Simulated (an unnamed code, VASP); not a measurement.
Zr: VASP beside the unnamed code

Contents of INCAR:

```
SYSTEM = Zr
PREC = Accurate ; ENCUT = 500
EDIFF = 1E-6 ; ISMEAR = 0
SIGMA = 0.1 ; LREAL = .FALSE.
LASPH = .TRUE. ; NELM = 120
ALGO = Normal ; ISIF = 2
LWAVE = .FALSE. ; LCHARG = .FALSE.
GGA = PE ; NBANDS = 12
GGA_COMPAT = .FALSE.
```

KPOINTS

```
Automatic mesh
0
G
  16 16 16
  0 0 0
```

The input POSCAR:

```
Zr
1.0
   -1.8358106000      1.8358106000      1.8358106000
    1.8358106000     -1.8358106000      1.8358106000
    1.8358106000      1.8358106000     -1.8358106000
Zr
1
Direct
    0.0000000000      0.0000000000      0.0000000000
```

Input for the unnamed code:

```yaml
crystal:
  lattice:
    - [-1.8358106, 1.8358106, 1.8358106]
    - [1.8358106, -1.8358106, 1.8358106]
    - [1.8358106, 1.8358106, -1.8358106]
  atoms:
    - { symbol: Zr, position: [0.0, 0.0, 0.0] }
basis:
  ecutwfc: 420
kpoints:
  mp_grid: { grid: [16, 16, 16] }
hamiltonian:
  xc: pbe
scf:
  occupations: { method: gaussian, width: 0.1 }
output:
  forces: true
  stress: true
  eigenvalues: true
```

Alike in both runs: task single point; functional PBE; k mesh 16 × 16 × 16; occupations gaussian, width 0.1 eV; no spin polarisation.

|  | VASP | unnamed code |
| --- | --- | --- |
| version | VASP 6.6.1 | unnamed code |
| potentials or method | VASP PAW PBE potentials, release 64 (Zr_sv), cutoff 500 eV | scalar-relativistic, plane waves, PAW |
| valence electrons in the cell | 12 | 12 |

|  | VASP | unnamed code | unnamed code less VASP |
| --- | --- | --- | --- |
| gap on the k mesh at the Fermi level (eV) | none | none | - |
| pressure (GPa) | -6.2 | -6.2 | -0.04 |

A gap of «none» marks a metal or a gap that the smearing closes.
